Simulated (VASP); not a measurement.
## AlAs: single point with BLYP

Crystal: AlAs.

```
As Al
1.0
     0.00000    2.79215    2.79215
     2.79215    0.00000    2.79215
     2.79215    2.79215    0.00000
As Al
1 1
Direct
  0.75000 0.75000 0.75000
  0.00000 0.00000 0.00000
```

| Property | Result |
| --- | --- |
| Program | VASP 6.6.1 |
| Task | single point |
| Functional | BLYP |
| Potentials or basis | VASP PAW PBE potentials, release 64 (As, Al) |
| Cutoff | 500 eV |
| k mesh | 8 × 8 × 8 |
| Occupations | fermi-dirac, width 0.05 eV |
| Spin | no spin polarisation |

| Quantity | Value |
| --- | --- |
| Pressure | 9.0 GPa |
| Band gap on the k mesh | 1.62 eV, indirect (least direct gap 2.46 eV) |

Levels at points of the mesh, in eV from the valence-band top:
```csv
k point,band 1,band 2,band 3,band 4,band 5,band 6,band 7,band 8,band 9
"(0.00, 0.00, 0.00)",-12.07,0.00,0.00,0.00,2.46,4.45,4.45,4.45,9.24
"(0.50, 0.00, 0.00)",-10.59,-5.67,-0.84,-0.84,2.38,4.85,4.85,8.16,11.69
"(0.50, 0.50, 0.00)",-10.01,-5.53,-2.22,-2.22,1.62,2.44,10.72,10.72,12.32
```

It took 18 s on 1 thread of Intel(R) Xeon(R) Platinum 8488C (Sapphire Rapids), on a shared host, peak memory 0.17 GiB.

Caveat: the PAW data sets were made with another functional, which shifts forces and pressure a little. A k mesh can miss the band edges.
